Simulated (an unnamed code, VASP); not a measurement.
**Two plane-wave programs on SnS2**

File INCAR:

```
PREC = Accurate
ENCUT = 400
EDIFF = 1E-6
ISMEAR = 0
SIGMA = 0.02
LREAL = False
LASPH = True
NELM = 120
ALGO = Normal
ISIF = 2
LWAVE = False
LCHARG = False
LDIPOL = True
IDIPOL = 3
DIPOL = 0.5 0.5 0.500
GGA = PE
IVDW = 12
NBANDS = 20
GGA_COMPAT = False
NELMDL = -8
```

Contents of KPOINTS:

```
regular mesh
0
Gamma
  9 9 1
```

POSCAR

```
SnS2
1.0
    3.7380000000      0.0000000000      0.0000000000
   -1.8690000000      3.2372029593      0.0000000000
    0.0000000000      0.0000000000     31.9155374534
S Sn
2 1
Direct
    0.0000000000      0.0000000000      0.4523103193
    0.6666666667      0.3333333333      0.5477183946
    0.3333333333      0.6666666667      0.5000147132
```

Input for the unnamed code:

```yaml
crystal:
  lattice:
    - [3.738, 0.0, 0.0]
    - [-1.869, 3.2372029593, 0.0]
    - [0.0, 0.0, 31.9155374534]
  atoms:
    - { symbol: S, position: [0.0, 0.0, 0.4523103193] }
    - { symbol: Sn, position: [0.3333333333, 0.6666666667, 0.5000147132] }
    - { symbol: S, position: [0.6666666667, 0.3333333333, 0.5477183946] }
  periodic: [true, true, false]
basis:
  ecutwfc: 420
kpoints:
  mp_grid: { grid: [9, 9, 1] }
hamiltonian:
  xc: pbe
  dispersion: d3bj
scf:
  occupations: { method: gaussian, width: 0.02 }
output:
  forces: true
  stress: true
  eigenvalues: true
```

Alike in both runs: task single point; functional PBE; dispersion D3(BJ); k mesh 9 × 9 × 1; occupations gaussian, width 0.02 eV; no spin polarisation.

|  | VASP | unnamed code |
| --- | --- | --- |
| version | VASP 6.6.1 | unnamed code |
| potentials or method | VASP PAW PBE potentials, release 64 (S, Sn_d), cutoff 400 eV | scalar-relativistic, plane waves, PAW |
| valence electrons in the cell | 26 | 26 |

|  | VASP | unnamed code | unnamed code less VASP |
| --- | --- | --- | --- |
| gap on the k mesh at the Fermi level (eV) | 1.47 | 1.47 | +0.001 |
| least direct gap on the mesh (eV) | 1.70 | 1.70 | +0.001 |
| rms of the force components (eV/Å) | 0.291 | 0.289 | -0.0021 |

The unnamed code's warnings: structure snapped to symmetry.

Run times:

|  | unnamed code | VASP |
| --- | --- | --- |
| wall time | 4.2 s | not given |
| run on | 1 thread | 1 core |
| processor | Intel Xeon Platinum 8488C (Sapphire Rapids) | Intel Xeon 6975P-C (Granite Rapids) |
| launch command | `dft run input.yaml --threads 1 --pin off --max-ram 3072MiB --backend cpu --events-out ev --progress --plain --runs-dir out` | `mpirun -np 1 vasp_std > vasp.out` |

Each run was timed once on a host shared with other jobs, which can slow it. A run may also have computed things that aren't shown. The unnamed code was a development build. These times show the scale of the cost.
